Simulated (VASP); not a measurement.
# SrLaMg6 (Amm2) in VASP: notebook, part 2 of 2

VASP 6.6.1. The steps go on from the part before.

## 3. Single point, PBE

This run uses another cell than the first one, of 28.55 Å³/atom.

File INCAR:

```
ALGO = Fast
EDIFF = 1E-6
ENCUT = 520
GGA = PE
ISIF = 2
ISMEAR = -1
LASPH = T
LCHARG = T
LELF = T
LREAL = F
LVHAR = T
LWAVE = F
NBANDS = 26
NELM = 60
PREC = Accurate
SIGMA = 0.05
```

File KPOINTS:

```
k-points
0
Gamma
  5 5 5
```

File POSCAR:

```
SrLaMg6
1.0
    5.3566314463      0.0000000000      0.0000000000
    0.0000000000      3.6999788843      5.7613284244
    0.0000000000     -3.6999788843      5.7613284244
La Sr Mg
1 1 6
Direct
    0.5000000000      0.8452680000      0.8452680000
    0.5000000000      0.3379670000      0.3379670000
    0.0000000000      0.1455890000      0.1455890000
    0.0000000000      0.6564990000      0.6564990000
    0.0000000000      0.6789860000      0.1668880000
    0.0000000000      0.1668880000      0.6789860000
    0.5000000000      0.8293720000      0.3394360000
    0.5000000000      0.3394360000      0.8293720000
```

Potentials or basis: VASP PAW PBE potentials, release 64 (La, Sr_sv, Mg).

Command:

```console
$ cat potpaw_PBE.64/La/POTCAR potpaw_PBE.64/Sr_sv/POTCAR potpaw_PBE.64/Mg/POTCAR > POTCAR
$ mpirun -np 1 vasp_std > vasp.out
```

Wall time 6.7 min (1 thread of Intel Xeon Platinum 8488C (Sapphire Rapids), shared host); peak memory 0.47 GiB.

Results (log left out):

```
Free energy            : -15.1331 eV
Pressure               : 0.5 GPa
Largest force          : 0.123 eV/Å
Band gap on the k mesh : zero (an odd number of electrons rules out a gap without spin polarisation)
```

Forces in eV/Å, atoms in the order of the input:
```
La   0.000  0.000  0.096
Sr   0.000  0.000  0.005
Mg   0.000  0.000 -0.123
Mg   0.000  0.000 -0.056
Mg   0.000  0.008 -0.051
Mg   0.000 -0.008 -0.051
Mg   0.000 -0.065  0.089
Mg   0.000  0.065  0.089
```

Stress tensor (GPa, compression positive):
```
0.54 0.00 0.00
0.00 0.60 0.00
0.00 0.00 0.49
```

Levels at points of the mesh, in eV from the Fermi level:
```tsv
k point	band 15	band 16	band 17	band 18	band 19	band 20
(0.00, 0.00, 0.00)	-0.79	-0.48	-0.44	-0.08	0.56	1.38
```

Caveat: spin-orbit coupling is left out, which moves the levels of the heavy elements.

## 4. Single point, PBE

This run uses another cell than the first one, of 29.13 Å³/atom.

File INCAR:

```
SYSTEM = SrLaMg6
PREC = Accurate
ENCUT = 520
EDIFF = 1E-7
ISMEAR = -1
SIGMA = 0.05
LREAL = .FALSE.
LASPH = .TRUE.
NELM = 100
ALGO = Fast
ISIF = 2
LWAVE = .FALSE.
LCHARG = .FALSE.
GGA = PE
NBANDS = 26
```

File KPOINTS:

```
Automatic mesh
0
G
  5 5 5
  0 0 0
```

POSCAR, as its differences from that of step 3:

```diff
@@ -2,5 +2,5 @@
 1.0
-    5.3566314463      0.0000000000      0.0000000000
-    0.0000000000      3.6999788843      5.7613284244
-    0.0000000000     -3.6999788843      5.7613284244
+    5.3928260000      0.0000000000      0.0000000000
+    0.0000000000      3.7249795000      5.8002575000
+    0.0000000000     -3.7249795000      5.8002575000
 La Sr Mg
```

Command:

```console
$ cat potpaw_PBE.64/La/POTCAR potpaw_PBE.64/Sr_sv/POTCAR potpaw_PBE.64/Mg/POTCAR > POTCAR
$ mpirun -np 1 vasp_std > vasp.out
```

It took 20 min on 1 thread of Intel Xeon Platinum 8488C (Sapphire Rapids), shared host; peak memory 0.47 GiB.

Results (log left out):

- Free energy: -15.1408 eV
- Pressure: 0.0 GPa
- Largest force: 0.128 eV/Å
- Band gap on the k mesh: zero (an odd number of electrons rules out a gap without spin polarisation)

Forces on the atoms (eV/Å):
```
La   0.000  0.000  0.094
Sr   0.000  0.000  0.008
Mg   0.000  0.000 -0.128
Mg   0.000  0.000 -0.044
Mg   0.000  0.020 -0.043
Mg   0.000 -0.020 -0.043
Mg   0.000 -0.063  0.078
Mg   0.000  0.063  0.078
```

Stress tensor (GPa, compression positive):
```
-0.09  0.00  0.00
 0.00  0.10  0.00
 0.00  0.00 -0.08
```

Levels at points of the mesh, in eV from the Fermi level:
```tsv
k point	band 15	band 16	band 17	band 18	band 19	band 20
(0.00, 0.00, 0.00)	-0.80	-0.48	-0.44	-0.07	0.56	1.47
```

Caveat: spin-orbit coupling is left out, which moves the levels of the heavy elements.

## 5. Single point, PBE

This run uses another cell than the first one, of 29.71 Å³/atom.

File INCAR:

```
SYSTEM = SrLaMg6
  PREC = Accurate
  ENCUT = 520
  EDIFF = 1E-6
  ISMEAR = -1
  SIGMA = 0.05
  LREAL = .False.
  LASPH = .True.
  NELM = 80
  ALGO = Fast
  ISIF = 2
  LWAVE = .False.
  LCHARG = .False.
  GGA = PE
  NBANDS = 26
```

File KPOINTS:

```
Automatic mesh
0
Gamma
  5 5 5
  0 0 0
```

POSCAR, as its differences from that of step 4:

```diff
@@ -2,5 +2,5 @@
 1.0
-    5.3928260000      0.0000000000      0.0000000000
-    0.0000000000      3.7249795000      5.8002575000
-    0.0000000000     -3.7249795000      5.8002575000
+    5.4285411203      0.0000000000      0.0000000000
+    0.0000000000      3.7496489573      5.8386709208
+    0.0000000000     -3.7496489573      5.8386709208
 La Sr Mg
```

Potentials or basis: VASP PAW PBE potentials, release 64 (La, Sr_sv, Mg).

Command:

```console
$ cat potpaw_PBE.64/La/POTCAR potpaw_PBE.64/Sr_sv/POTCAR potpaw_PBE.64/Mg/POTCAR > POTCAR
$ mpirun -np 1 vasp_std > vasp.out
```

OUTCAR:

```text
SYSTEM = SrLaMg6
   PREC = Accurate
   ENCUT = 520
   EDIFF = 1E-6
   ISMEAR = -1
   LREAL = .False.
   LASPH = .True.
   NELM = 80
   ISIF = 2
   GGA = PE

 ion  position               nearest neighbor table
   1  0.500  0.845  0.845-   7 3.38   8 3.38   5 3.40   6 3.40   5 3.40   6 3.40   4 3.50   4 3.50
                             8 3.56   7 3.56   2 3.75   2 3.75
   2  0.500  0.338  0.338-   7 3.41   8 3.41   5 3.47   6 3.47   5 3.47   6 3.47   3 3.52   3 3.52
                             7 3.52   8 3.52   1 3.75   1 3.75
   3  0.000  0.146  0.146-   5 3.18   6 3.18   7 3.40   8 3.40   7 3.40   8 3.40   2 3.52   2 3.52

   4  0.000  0.656  0.656-   5 3.34   6 3.34   7 3.38   8 3.38   7 3.38   8 3.38   1 3.50   1 3.50
                             6 3.61   5 3.61
[... 919 lines left out ...]
  external PRESSURE =      -5.3934705 kB  Pullay stress =       0.0000000 kB

 VOLUME and BASIS-vectors are now :
 -----------------------------------------------------------------------------
  energy-cutoff  :      520.00
  volume of cell :      237.69
      direct lattice vectors                 reciprocal lattice vectors
     5.428541120  0.000000000  0.000000000     0.184211555  0.000000000  0.000000000
     0.000000000  3.749648957  5.838670921     0.000000000  0.133345816  0.085635928
     0.000000000 -3.749648957  5.838670921     0.000000000 -0.133345816  0.085635928

 POSITION                                       TOTAL-FORCE (eV/Angst)
 -----------------------------------------------------------------------------------
      2.71427      0.00000      9.87048         0.000000     -0.000000      0.093251
      2.71427      0.00000      3.94656         0.000000     -0.000000      0.012522
      0.00000      0.00000      1.70009         0.000000     -0.000000     -0.133589
      0.00000      0.00000      7.66616         0.000000     -0.000000     -0.034580
      0.00000      1.92019      4.93878         0.000000      0.031662     -0.034920
      0.00000     -1.92019      4.93878         0.000000     -0.031662     -0.034920
      2.71427      1.83709      6.82429         0.000000     -0.061610      0.066119
      2.71427     -1.83709      6.82429         0.000000      0.061610      0.066119
 -----------------------------------------------------------------------------------
    total drift:                                0.000000      0.000000      0.003183

  FREE ENERGIE OF THE ION-ELECTRON SYSTEM (eV)
  ---------------------------------------------------
  free  energy   TOTEN  =       -15.1325698411 eV

  energy  without entropy=      -15.0834220062  energy(sigma->0) =      -15.10799592
```

stdout:

```text
POSCAR found type information on POSCAR LaSrMg
 POSCAR found :  3 types and       8 ions
 scaLAPACK will be used
 LDA part: xc-table for (Slater+PW92), standard interpolation
 POSCAR, INCAR and KPOINTS ok, starting setup
 FFT: planning ... GRIDC
 FFT: planning ... GRID_SOFT
 FFT: planning ... GRID
 WAVECAR not read
 entering main loop
WARNING in EDDRMM: call to ZHEGV failed, returncode =   8  4      9
WARNING in EDDRMM: call to ZHEGV failed, returncode =   8  4      1
```

It took 9.3 min on 1 thread of Intel Xeon Platinum 8488C (Sapphire Rapids), shared host; peak memory 0.48 GiB.

Results:

```
Free energy            : -15.1326 eV
Pressure               : -0.5 GPa
Largest force          : 0.134 eV/Å
Band gap on the k mesh : zero (an odd number of electrons rules out a gap without spin polarisation)
```

Forces in eV/Å, atoms in the order of the input:
```
La   0.000  0.000  0.093
Sr   0.000  0.000  0.013
Mg   0.000  0.000 -0.134
Mg   0.000  0.000 -0.035
Mg   0.000  0.032 -0.035
Mg   0.000 -0.032 -0.035
Mg   0.000 -0.062  0.066
Mg   0.000  0.062  0.066
```

Stress tensor (GPa, compression positive):
```
-0.66  0.00  0.00
 0.00 -0.35  0.00
 0.00  0.00 -0.61
```

Caveat: spin-orbit coupling is left out, which moves the levels of the heavy elements.

## 6. Overview

| cell | further INCAR settings | gap on the mesh (eV) | pressure (GPa) | largest force (eV/Å) |
| --- | --- | --- | --- | --- |
| a = 5.320, b = 6.800, c = 6.800 Å, angles 65.4, 90.0, 90.0°, 8 atoms | ALGO = Fast; EDIFF = 1e-06; NBANDS = 26 | none | 1.2 | 0.12 |
| a = 5.357, b = 6.847, c = 6.847 Å, angles 65.4, 90.0, 90.0°, 8 atoms | ALGO = Fast; EDIFF = 1e-06; NBANDS = 26 | none | 0.5 | 0.12 |
| a = 5.393, b = 6.893, c = 6.893 Å, angles 65.4, 90.0, 90.0°, 8 atoms | ALGO = Fast; EDIFF = 1e-07; NBANDS = 26 | none | 0.0 | 0.13 |
| a = 5.429, b = 6.939, c = 6.939 Å, angles 65.4, 90.0, 90.0°, 8 atoms | ALGO = Fast; EDIFF = 1e-06; NBANDS = 26 | none | -0.5 | 0.13 |

Alike in all rows: task single point; level PBE; potentials or basis VASP PAW PBE potentials, release 64 (La, Sr_sv, Mg); no spin polarisation; k mesh 5 × 5 × 5; cutoff (eV) 520; smearing fermi-dirac 0.05 eV.

Caveats: spin-orbit coupling is left out, which moves the levels of the heavy elements.

Absolute energies hang on the potentials; compare differences alone.
